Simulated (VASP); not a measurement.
TaTc, 2 atoms in the cell. Symmetry: Pm-3m, No. 221, cubic system. Conventional cell: a = 3.183 Å, b = 3.183 Å, c = 3.183 Å, α = 90.00°, β = 90.00°, γ = 90.00°. Within 3.6 Å of Ta (site symmetry m-3m) lie 8 Tc at 2.76 Å and 6 Ta at 3.18 Å. Within 3.6 Å of Tc (site symmetry m-3m) lie 8 Ta at 2.76 Å and 6 Tc at 3.18 Å. 

```yaml
Program: VASP 6.6.1
Task: single point
Functional: PBEsol
Potentials_or_basis: VASP PAW PBE potentials, release 64 (Ta_pv, Tc_pv)
Cutoff: 500 eV
k_mesh: 10 × 10 × 10
Occupations: gaussian, width 0.05 eV
Spin: no spin polarisation
Dipole_correction: no
Further_INCAR_settings: ALGO = Normal; EDIFF = 1e-06; NBANDS = 19
```

Potentials or basis: VASP PAW PBE potentials, release 64 (Ta_pv, Tc_pv).

Command:

```bash
$ cat potpaw_PBE.64/Ta_pv/POTCAR potpaw_PBE.64/Tc_pv/POTCAR > POTCAR
$ mpirun -np 1 vasp_std > vasp.out
```

Hardware: 1 thread of Intel(R) Xeon(R) Processor (Emerald Rapids), with other jobs on the host.

Problem. Estimate the wall time of this run.

Solution. Run time: 21 s on 1 thread of Intel(R) Xeon(R) Processor (Emerald Rapids) (shared host), peak memory 0.16 GiB. Counts: scf iterations 13, k points 56.
